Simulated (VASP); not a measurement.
A run of VASP 6.6.1 is set up as follows.

The input INCAR:

```
ALGO = Fast ; EDIFF = 1E-6
ENCUT = 520 ; GGA = PE
ISIF = 2 ; ISMEAR = -1
LASPH = T ; LCHARG = T
LELF = T ; LREAL = F
LVHAR = T ; LWAVE = F
NBANDS = 46 ; NELM = 100
PREC = Accurate ; SIGMA = 0.15
```

KPOINTS

```
k-points
0
Gamma
  18 18 4
```

Contents of POSCAR:

```
IrRu2
1.0
    2.7328928875      0.0000000000      0.0000000000
   -1.3664464437      2.3667546664      0.0000000000
    0.0000000000      0.0000000000     13.0288781244
Ru Ir
4 2
Direct
    0.3333333333      0.6666666667      0.9174942015
    0.3333333333      0.6666666667      0.2456954488
    0.6666666667      0.3333333333      0.0825057985
    0.6666666667      0.3333333333      0.7543045512
    0.3333333333      0.6666666667      0.5871921152
    0.6666666667      0.3333333333      0.4128078848
```

Potentials or basis: VASP PAW PBE potentials, release 64 (Ru_pv, Ir).

Command:

```console
$ cat potpaw_PBE.64/Ru_pv/POTCAR potpaw_PBE.64/Ir/POTCAR > POTCAR
$ mpirun -np 1 vasp_std > vasp.out
```

Q: Predict the pressure.

A: 0.1 GPa.

Q: Estimate the band gap on the k mesh.

A: Zero (bands 37 and 38 overlap by 2.58 eV).

Q: Predict the largest force.

A: 0.019 eV/Å.

Forces in eV/Å, atoms in the order of the input:
```
Ru   0.000  0.000 -0.002
Ru   0.000  0.000 -0.012
Ru   0.000  0.000  0.002
Ru   0.000  0.000  0.012
Ir   0.000  0.000  0.019
Ir   0.000  0.000 -0.019
```

Caveat: spin-orbit coupling is left out, which moves the levels of the heavy elements.

The PBE single point behind this (6 atoms in its input) needed 12 min of wall time on one MPI rank of Intel Xeon Platinum 8488C (Sapphire Rapids). The host was shared with other jobs, which can slow a run.
